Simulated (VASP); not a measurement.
# V (P1) in VASP: notebook

V is run at these levels: PBE+D3(BJ); tasks: single point.

All numbers are computed with VASP 6.6.1; they aren't measurements. Logs are shortened: lines on timing, memory, paths and dates and some standing lists are left out, and cuts for length are marked.

### 1 The cell of the first run

The typed cell holds 16 atoms: a = 6.040 Å, b = 6.040 Å, c = 6.040 Å, α = 90.00°, β = 90.00°, γ = 90.00°.

### 2 Single point, PBE+D3(BJ)

The input, INCAR:

```
PREC = Accurate ; ENCUT = 520
EDIFF = 1E-6 ; ISMEAR = -1
SIGMA = 0.24 ; LREAL = Auto
LASPH = True ; NELM = 60
ALGO = Normal ; ISIF = 2
LWAVE = False ; LCHARG = True
GGA = PE ; IVDW = 12
LELF = True ; LVHAR = True
NBANDS = 118
```

The input, KPOINTS:

```
regular mesh
0
Gamma
  2 2 2
```

The input, POSCAR:

```
V
1.0
    6.0400000000      0.0000000000      0.0000000000
    0.0000000000      6.0400000000      0.0000000000
    0.0000000000      0.0000000000      6.0400000000
V
16
Direct
   -0.0203807947      0.0181953642     -0.0262251656
    0.4963907285      0.0072019868     -0.0418211921
   -0.0346357616      0.5045198675     -0.0504470199
   -0.0149337748      0.0158278146      0.4914238411
    0.2241556291      0.2522350993      0.2420198675
    0.4618543046      0.5170198675     -0.0347185430
    0.4712086093      0.0081291391      0.4261754967
    0.7382119205      0.2488907285      0.2308112583
   -0.0787748344      0.4871854305      0.4823675497
    0.2103476821      0.7443708609      0.2161920530
    0.2290066225      0.2681456954      0.7333940397
    0.4747682119      0.4953807947      0.4538907285
    0.6906953642      0.7594039735      0.2029635762
    0.6823675497      0.2765562914      0.7270695364
    0.2034105960      0.7608278146      0.6974668874
    0.7022682119      0.8021357616      0.7075000000
```

Potentials or basis: VASP PAW PBE potentials, release 64 (V_sv).

Command:

```bash
> cat potpaw_PBE.64/V_sv/POTCAR > POTCAR
> mpirun -np 1 vasp_std > vasp.out
```

OUTCAR:

```text
PREC = Accurate
   ENCUT = 520
   EDIFF = 1E-6
   ISMEAR = -1
   LREAL = Auto
   LASPH = True
   NELM = 60
   ISIF = 2
   GGA = PE
   IVDW = 12
 IVDW          = 12

 ion  position               nearest neighbor table
   1  0.980  0.018  0.974-   8 2.55  11 2.58   5 2.61  10 2.61  15 2.65  16 2.66  13 2.72  14 2.81
                             4 2.91
   2  0.496  0.007  0.958-  16 2.32  13 2.41  14 2.42  11 2.63   8 2.64  15 2.80   5 2.80  10 2.82
                             7 2.83
   3  0.965  0.505  0.950-  11 2.51  14 2.57  15 2.60  10 2.62   8 2.67  13 2.73   5 2.81  16 2.81
                             9 2.84
   4  0.985  0.016  0.491-  15 2.38  16 2.51   5 2.53  11 2.57   8 2.59  10 2.70  14 2.80   9 2.87
                             1 2.91
   5  0.224  0.252  0.242-   7 2.37  12 2.47   4 2.53   1 2.61   6 2.72   9 2.73   2 2.80   3 2.81

   6  0.462  0.517  0.965-  14 2.44  13 2.47  11 2.49  10 2.55  15 2.69   5 2.72  16 2.74   8 2.83

   7  0.471  0.008  0.426-   5 2.37  13 2.41   8 2.47  16 2.53  10 2.57  15 2.74  14 2.75   2 2.83
                            11 2.84
   8  0.738  0.249  0.231-   9 2.37   7 2.47   1 2.55  12 2.56   4 2.59   2 2.64   3 2.67   6 2.83

   9  0.921  0.487  0.482-   8 2.37  14 2.43  16 2.69  12 2.70  15 2.71   5 2.73  13 2.74  11 2.74
                             3 2.84  10 2.84   4 2.87
  10  0.210  0.744  0.216-   6 2.55   7 2.57   1 2.61  12 2.62   3 2.62   4 2.70   2 2.82   9 2.84
                            13 2.90  15 2.91
  11  0.229  0.268  0.733-   6 2.49   3 2.51   4 2.57   1 2.58   2 2.63  12 2.63  14 2.74   9 2.74
                             7 2.84
  12  0.475  0.495  0.454-  14 2.46   5 2.47  13 2.56   8 2.56  10 2.62  11 2.63   9 2.70  15 2.72
                            16 2.77
  13  0.691  0.759  0.203-   2 2.41   7 2.41   6 2.47  12 2.56   1 2.72   3 2.73   9 2.74  10 2.90

  14  0.682  0.277  0.727-   2 2.42   9 2.43   6 2.44  12 2.46   3 2.57  11 2.74   7 2.75   4 2.80
                             1 2.81  16 2.87
  15  0.203  0.761  0.697-   4 2.38   3 2.60   1 2.65   6 2.69   9 2.71  12 2.72   7 2.74   2 2.80
                            10 2.91
  16  0.702  0.802  0.708-   2 2.32   4 2.51   7 2.53   1 2.66   9 2.69   6 2.74  12 2.77   3 2.81
                            14 2.87

  LATTYP: Found a simple cubic cell.
 ALAT       =     6.0400000000

  Lattice vectors:

 A1 = (   6.0400000000,   0.0000000000,   0.0000000000)
 A2 = (   0.0000000000,   6.0400000000,   0.0000000000)
 A3 = (   0.0000000000,   0.0000000000,   6.0400000000)

Analysis of symmetry for initial positions (statically):
=====================================================================
 Subroutine PRICEL returns:
 Original cell was already a primitive cell.

 Routine SETGRP: Setting up the symmetry group for a
 simple cubic supercell.

 Subroutine GETGRP returns: Found  1 space group operations
 (whereof  1 operations were pure point group operations)
 out of a pool of 48 trial point group operations.

The static configuration has the point symmetry C_1 .

Analysis of symmetry for dynamics (positions and initial velocities):
=====================================================================
 Subroutine PRICEL returns:
 Original cell was already a primitive cell.

 Routine SETGRP: Setting up the symmetry group for a
 simple cubic supercell.

 Subroutine GETGRP returns: Found  1 space group operations
 (whereof  1 operations were pure point group operations)
 out of a pool of 48 trial point group operations.

The dynamic configuration has the point symmetry C_1 .

 Subroutine INISYM returns: Found  1 space group operations
 (whereof  1 operations are pure point group operations),
 and found     1 'primitive' translations

----------------------------------------------------------------------------------------

                                     Primitive cell

  volume of cell :     220.3489

  direct lattice vectors                    reciprocal lattice vectors
     6.040000000  0.000000000  0.000000000     0.165562914  0.000000000  0.000000000
[... 44 lines left out ...]
   NELECT =     208.0000    total number of electrons
   NUPDOWN=      -1.0000    fix difference up-down
   EMIN   =  10.00;   EMAX   =-10.00  energy-range for DOS
   EFERMI =   0.00;   METHOD = LEGACY
   ISMEAR =    -1;   SIGMA  =   0.24  broadening in eV -4-tet -1-fermi 0-gaus
   EFERMI_NEDOS =   21; number of points for ismear=-14 and -15
   IALGO  =     38    algorithm
   IMIX   =      4    mixing-type and parameters
     AMIX     =   0.40;   BMIX     =  1.00
     AMIX_MAG =   1.60;   BMIX_MAG =  1.00
  volume/ion in A,a.u.               =      13.77        92.94
  Fermi-wavevector in a.u.,A,eV,Ry     =   1.605927  3.034761 35.089425  2.579000
  Thomas-Fermi vector in A             =   2.702195
   LORBIT       =      0    0 simple, 1 ext, 2 COOP (PROOUT), +10 PAW based schemes
   GGA     = PE    functional components
   LHFCALC =     F    Hartree Fock is set to
   AEXX    =    0.0000 exact exchange contribution
   IVDW    =    12    specifies the selected vdW correction
   LEPSILON=     F    determine dielectric tensor
   LRPA    =     F    only Hartree local field effects (RPA)
 non-spin polarized calculation
  energy-cutoff  :      520.00
  volume of cell :      220.35
 maximum number of plane-waves:      6031
 NGX is ok and might be reduce to    48

 number of electron     208.0000022 magnetization

 Free energy of the ion-electron system (eV)
  ---------------------------------------------------
  ext. energy  EPLUGINS =         0.00000000
  ---------------------------------------------------
  free energy    TOTEN  =      -144.85568360 eV

  energy without entropy =     -140.76213081  energy(sigma->0) =     -142.80890720

 E-fermi :   9.5628     XC(G=0): -12.7591

 val. band max:        9.5558247575   @ k =   0.0000   0.5000   0.5000
 cond. band min:       9.5704801461   @ k =   0.5000   0.0000   0.0000
 fundamental gap:      0.0146553885
 Fermi energy:         9.5628164482

 k-point     1 :       0.0000    0.0000    0.0000
  band No.  band energies     occupation
      1     -54.3095      2.00000
      2     -54.1973      2.00000
      3     -54.1958      2.00000
      4     -54.1806      2.00000
      5     -54.1711      2.00000
      6     -54.1543      2.00000
[... 108 lines left out ...]
    115      10.9499      0.00616
    116      10.9806      0.00542
[... 831 lines left out ...]
    115      11.3473      0.00118
    116      11.3896      0.00099
 [bands above 116 left out]

------------------------ aborting loop because EDIFF is reached ----------------------------------------

 Edisp (eV)  -10.62018

 E8    (eV) :    -4.9644

  FORCE on cell =-STRESS in cart. coord.  units (eV):
  Direction    XX          YY          ZZ          XY          YZ          ZX
  --------------------------------------------------------------------------------------
  -------------------------------------------------------------------------------------
  Total     -10.42370   -10.51982   -10.70864    -0.18508    -0.18446    -0.09768
  in kB     -75.79171   -76.49063   -77.86350    -1.34572    -1.34122    -0.71026
  external pressure =      -76.72 kB  Pullay stress =        0.00 kB

 VOLUME and BASIS-vectors are now :
 -----------------------------------------------------------------------------
  energy-cutoff  :      520.00
  volume of cell :      220.35
      direct lattice vectors                 reciprocal lattice vectors
     6.040000000  0.000000000  0.000000000     0.165562914  0.000000000  0.000000000
     0.000000000  6.040000000  0.000000000     0.000000000  0.165562914  0.000000000
     0.000000000  0.000000000  6.040000000     0.000000000  0.000000000  0.165562914

 POSITION                                       TOTAL-FORCE (eV/Angst)
 -----------------------------------------------------------------------------------
      5.91690      0.10990      5.88160        -0.034520     -0.358179     -0.111468
      2.99820      0.04350      5.78740        -1.823519      0.349955      0.591406
      5.83080      3.04730      5.73530        -0.262691      0.546648      1.064308
      5.94980      0.09560      2.96820        -0.788858     -0.171628     -0.953447
      1.35390      1.52350      1.46180        -0.376500      0.237701     -1.246911
      2.78960      3.12280      5.83030        -0.332094      0.086669      0.061461
[... 8 lines left out ...]
      1.22860      4.59540      4.21270         0.429681     -0.129970      0.661821
      4.24170      4.84490      4.27330         0.590246     -1.816759     -0.120575
 -----------------------------------------------------------------------------------
    total drift:                               -0.001248     -0.003098      0.006896

  FREE ENERGIE OF THE ION-ELECTRON SYSTEM (eV)
  ---------------------------------------------------
  free  energy   TOTEN  =      -155.4758626527 eV

  energy  without entropy=     -151.3823098683  energy(sigma->0) =     -153.42908626
```

It took 8.1 min on 1 thread of Intel Xeon 6975P-C (Granite Rapids), shared host; peak memory 0.4 GiB.

Results:

```yaml
Free_energy: -155.4759 eV
Pressure: -7.7 GPa
Largest_force: 2.229 eV/Å
Band_gap_on_the_k_mesh: zero (bands 104 and 105 overlap by 1.09 eV)
Dispersion_energy_per_atom: -0.664 eV
```

Forces in eV/Å, atoms in the order of the input:
```
V   -0.035 -0.358 -0.111
V   -1.824  0.350  0.591
V   -0.263  0.547  1.064
V   -0.789 -0.172 -0.953
V   -0.377  0.238 -1.247
V   -0.332  0.087  0.061
V   -0.522 -0.140  1.959
V   -0.614  0.360 -1.054
V    1.763  1.350 -0.195
V   -0.102  0.067 -0.274
V   -0.507 -0.314 -0.568
V   -1.116  0.962  0.279
V    1.814 -0.369  0.106
V    1.883 -0.660 -0.200
V    0.430 -0.130  0.662
V    0.590 -1.817 -0.121
```

Caveat: the k points lie up to 0.52 Å⁻¹ apart, too coarse for converged energies and pressures of a metal; forces of over 1 eV/Å act on the atoms, so gaps and moduli don't describe the material at rest.

### 3 Single point, PBE+D3(BJ)

The input, INCAR:

```
PREC     = Accurate       # precision mode
ENCUT    = 520            # plane-wave cutoff, eV
EDIFF    = 1E-6           # SCF threshold, eV
ISMEAR   = -1             # smearing method
SIGMA    = 0.24           # smearing width, eV
LREAL    = Auto         
LASPH    = True           # aspherical terms in the spheres
NELM     = 100            # most SCF steps
ALGO     = Normal         # electronic algorithm
ISIF     = 2              # what is computed and relaxed
LWAVE    = False          # write WAVECAR
LCHARG   = False          # write CHGCAR
GGA      = PE             # functional
IVDW     = 12             # dispersion correction
NBANDS   = 118            # bands
```

KPOINTS is that of step 2.

The input, POSCAR:

```
V
1.0
    6.0400000000      0.0000000000      0.0000000000
    0.0000000000      6.0400000000      0.0000000000
    0.0000000000      0.0000000000      6.0400000000
V
16
Direct
   -0.0613576159      0.0134271523     -0.0063245033
    0.4090894040      0.0102980132     -0.0492218543
   -0.0224834437      0.4741059603     -0.0024668874
   -0.0421854305      0.0471688742      0.4612913907
    0.2077152318      0.2290231788      0.2254470199
    0.4519205298      0.5334933775     -0.0262417219
    0.4987251656      0.0003642384      0.4253311258
    0.7173178808      0.2494867550      0.2013576159
   -0.0117880795      0.4532781457      0.5009933775
    0.2271854305      0.7855298013      0.2349006623
    0.2367052980      0.2793543046      0.7116225166
    0.5284768212      0.5331456954      0.4320529801
    0.7032450331      0.7772682119      0.2083112583
    0.6573013245      0.2715397351      0.6791887417
    0.2219370861      0.7712086093      0.6727483444
    0.7402649007      0.7443211921      0.7485761589
```

Potentials or basis: VASP PAW PBE potentials, release 64 (V_sv).

Command:

```bash
> cat potpaw_PBE.64/V_sv/POTCAR > POTCAR
> mpirun -np 1 vasp_std > vasp.out
```

Run time: 9.1 min. Hardware: 1 thread of Intel Xeon 6975P-C (Granite Rapids), shared host; peak memory 0.4 GiB.

Results (log left out):

| Item | Value |
| --- | --- |
| Free energy | -152.9861 eV |
| Pressure | -3.0 GPa |
| Largest force | 2.897 eV/Å |
| Band gap on the k mesh | zero (bands 104 and 105 overlap by 0.66 eV) |
| Dispersion energy per atom | -0.664 eV |

Forces on the atoms (eV/Å):
```
V    0.725 -0.438 -1.906
V    1.832 -0.166 -0.200
V   -0.244  1.580 -0.910
V    0.071 -2.334  1.099
V    0.767  2.106 -0.755
V    0.097 -0.407 -0.593
V   -1.513  0.617  1.784
V   -0.629  0.800 -0.203
V   -0.482  2.685 -0.973
V   -1.098 -1.535 -0.655
V   -0.187 -0.736  0.520
V   -1.928 -0.587  1.041
V    1.747 -0.990 -0.687
V    1.652 -0.483  2.030
V   -0.369 -0.505  1.536
V   -0.443  0.394 -1.127
```

Stress tensor (GPa, compression positive):
```
-4.11  0.31 -1.21
 0.31 -1.28  0.57
-1.21  0.57 -3.70
```

Levels at points of the mesh, in eV from the Fermi level:
```
           k point  band 102  band 103  band 104  band 105  band 106  band 107
(0.00, 0.00, 0.00)      0.16      0.26      0.27      0.37      0.45      0.52
(0.50, 0.00, 0.00)     -0.18     -0.02      0.01      0.06      0.25      0.27
(0.00, 0.50, 0.00)     -0.19     -0.04      0.00      0.13      0.18      0.33
(0.00, 0.00, 0.50)     -0.17     -0.06     -0.04      0.10      0.16      0.22
(0.50, 0.50, 0.00)     -0.36     -0.27     -0.21      0.00      0.08      0.11
(0.00, 0.50, 0.50)     -0.29     -0.23     -0.19     -0.02      0.02      0.16
(0.50, 0.00, 0.50)     -0.38     -0.32     -0.24     -0.17     -0.07      0.06
(0.50, 0.50, 0.50)     -0.62     -0.56     -0.46     -0.38     -0.33     -0.26
```

Caveat: the k points lie up to 0.52 Å⁻¹ apart, too coarse for converged energies and pressures of a metal; forces of over 1 eV/Å act on the atoms, so gaps and moduli don't describe the material at rest.

### 4 Single point, PBE+D3(BJ)

The input, INCAR:

```
SYSTEM = V
PREC = Accurate
ENCUT = 520
EDIFF = 1E-6
ISMEAR = -1
SIGMA = 0.24
LREAL = Auto
LASPH = .True.
NELM = 100
ALGO = Normal
ISIF = 2
LWAVE = .False.
LCHARG = .False.
GGA = PE
IVDW = 12
NBANDS = 118
```

The input, KPOINTS:

```
Automatic mesh
0
Gamma
  2 2 2
  0 0 0
```

The input, POSCAR:

```
V
1.0
    6.0400000000      0.0000000000      0.0000000000
    0.0000000000      6.0400000000      0.0000000000
    0.0000000000      0.0000000000      6.0400000000
V
16
Direct
   -0.0812748344     -0.0126986755     -0.0272847682
    0.4172185430     -0.0401821192      0.0600000000
   -0.0403145695      0.4560927152     -0.0316225166
    0.0000827815      0.0194039735      0.5012913907
    0.1714569536      0.2248509934      0.3017549669
    0.4144867550      0.4919205298     -0.0053973510
    0.4800993377     -0.0166059603      0.5445364238
    0.6642549669      0.2189072848      0.1992880795
   -0.0280629139      0.4845033113      0.4711754967
    0.1932615894      0.7460596026      0.2729801325
    0.2520364238      0.2113079470      0.7554635762
    0.4885099338      0.4854801325      0.5078642384
    0.7294701987      0.7552152318      0.2068874172
    0.6754139073      0.2012913907      0.7347185430
    0.2253311258      0.7260596026      0.7661754967
    0.6907284768      0.7474503311      0.7441225166
```

Command:

```bash
> cat potpaw_PBE.64/V_sv/POTCAR > POTCAR
> mpirun -np 1 vasp_std > vasp.out
```

Run time: 8.1 min. Hardware: 1 thread of Intel Xeon 6975P-C (Granite Rapids), shared host; peak memory 0.39 GiB.

The run converged. Its results:

- Free energy: -152.5621 eV
- Pressure: -3.3 GPa
- Largest force: 4.087 eV/Å
- Band gap on the k mesh: zero (bands 104 and 105 overlap by 0.75 eV)
- Dispersion energy per atom: -0.664 eV

Forces on the atoms (eV/Å):
```
V    1.496 -0.246  0.901
V    0.663  0.513 -1.952
V   -0.778  0.762  0.315
V   -2.851 -2.334  1.160
V    2.277  1.183 -3.182
V    1.262 -0.600  0.955
V   -1.289 -1.118 -2.804
V    1.455  1.437  1.666
V   -1.030  0.534  1.015
V    0.029 -1.180 -0.159
V   -2.216  1.385  0.759
V   -0.762  0.302 -0.663
V   -0.650 -1.406  1.608
V    2.047  2.345  0.791
V   -1.235 -0.040 -0.617
V    1.585 -1.536  0.206
```

Stress tensor (GPa, compression positive):
```
-3.70  0.04  0.16
 0.04 -0.86 -0.18
 0.16 -0.18 -5.48
```

Levels at points of the mesh, in eV from the Fermi level:
```csv
k point,band 100,band 101,band 102,band 103,band 104,band 105,band 106,band 107,band 108,band 109
"(0.00, 0.00, 0.00)",-0.06,0.15,0.16,0.26,0.32,0.39,0.51,0.60,0.68,0.71
"(0.50, 0.00, 0.00)",-0.26,-0.17,-0.08,-0.05,0.11,0.12,0.20,0.34,0.42,0.46
"(0.00, 0.50, 0.00)",-0.30,-0.20,-0.16,-0.07,0.02,0.15,0.22,0.24,0.42,0.50
"(0.00, 0.00, 0.50)",-0.45,-0.29,-0.13,0.03,0.06,0.13,0.23,0.34,0.38,0.51
"(0.50, 0.50, 0.00)",-0.50,-0.43,-0.25,-0.18,-0.13,-0.04,0.02,0.20,0.25,0.39
"(0.00, 0.50, 0.50)",-0.55,-0.49,-0.36,-0.27,-0.18,-0.11,0.04,0.12,0.22,0.41
"(0.50, 0.00, 0.50)",-0.47,-0.46,-0.39,-0.34,-0.26,-0.17,-0.09,0.12,0.20,0.30
"(0.50, 0.50, 0.50)",-0.75,-0.63,-0.59,-0.59,-0.50,-0.43,-0.37,-0.35,-0.24,-0.10
```

Caveat: the k points lie up to 0.52 Å⁻¹ apart, too coarse for converged energies and pressures of a metal; atoms lie so close that the PAW spheres overlap strongly, which falsifies energies and pressures; forces of over 1 eV/Å act on the atoms, so gaps and moduli don't describe the material at rest.

### 5 The runs side by side

| cell | gap on the mesh (eV) | pressure (GPa) | largest force (eV/Å) |
| --- | --- | --- | --- |
| as given, atomic positions A | none | -7.7 | 2.23 |
| as given, atomic positions B | none | -3.0 | 2.90 |
| as given, atomic positions C | none | -3.3 | 4.09 |

Alike in all rows: task single point; level PBE+D3(BJ); potentials or basis VASP PAW PBE potentials, release 64 (V_sv); no spin polarisation; k mesh 2 × 2 × 2; cutoff (eV) 520; smearing fermi-dirac 0.24 eV.

Caveats: all runs use coarse meshes; forces of over 1 eV/Å act on the atoms, so gaps and moduli don't describe the material at rest; atoms lie so close that the PAW spheres overlap strongly, which falsifies energies and pressures (at least some runs).

Total energies depend on the potentials used, so only differences within one code and one set of settings carry meaning.

The gap in the log of VASP goes by the Fermi energy; the results here count the filled bands.